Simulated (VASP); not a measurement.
Runs of VASP 6.6.1 on ScSb2P3. The structure is that of space group P6/mmm (No. 191), or close to it. The cells are those of the table. The cell was built from a structure type or drawn by symmetry, and may not be a known phase.

```csv
task,spin,cell,k mesh,gap on the mesh (eV),pressure (GPa),relaxed volume (Å³/atom)
relaxation of cell and atoms,off,"relaxed from a = 5.727, b = 5.727, c = 4.659 Å, angles 90.0, 90.0, 120.0°, 6 atoms",6 × 6 × 4,none,0.1,21.66
single point,off,"a = 5.318, b = 5.318, c = 5.308 Å, angles 90.0, 90.0, 120.0°, 6 atoms",12 × 12 × 8,none,-0.1,-
single point,collinear,"a = 5.306, b = 5.306, c = 5.337 Å, angles 90.0, 90.0, 120.0°, 6 atoms",6 × 6 × 4,none,0.0,-
relaxation of cell and atoms,off,"relaxed from a = 6.003, b = 6.003, c = 4.611 Å, angles 90.0, 90.0, 120.0°, 6 atoms",3 × 3 × 4,none,0.0,(a)
single point,off,"a = 5.306, b = 5.306, c = 5.337 Å, angles 90.0, 90.0, 120.0°, 6 atoms",6 × 6 × 4,none,-0.1,-
single point,off,"a = 5.727, b = 5.727, c = 4.659 Å, angles 90.0, 90.0, 120.0°, 6 atoms",3 × 3 × 4,none,0.0,-
single point,off,"a = 6.003, b = 6.003, c = 4.611 Å, angles 90.0, 90.0, 120.0°, 6 atoms",3 × 3 × 4,none,-4.2,-
```

Alike in all rows: level PBE; potentials or basis VASP PAW PBE potentials, release 64 (Sc_sv, Sb, P); cutoff (eV) 500; smearing gaussian 0.1 eV.

Question: Estimate the missing entries.

Answer: (a) 22.06.

Caveats: some runs use coarse meshes; spin-orbit coupling is left out, which moves the levels of the heavy elements.

A k mesh can miss the band edges, and the runs leave out spin-orbit coupling on Sb.

A gap of «none» marks levels without a gap at the run's occupations.

Wall time of the runs with 6 atoms in the input: PBE single point (5 runs), 28 s to 3.7 min each; PBE cell relaxation (2 runs), 2.5 to 9.2 min each. They ran on one MPI rank of AMD EPYC 9R45 (Zen 5). Launch command: `mpirun -np 1 vasp_std > vasp.out`. Each time covers all that its run computed. The hosts were shared with other jobs.
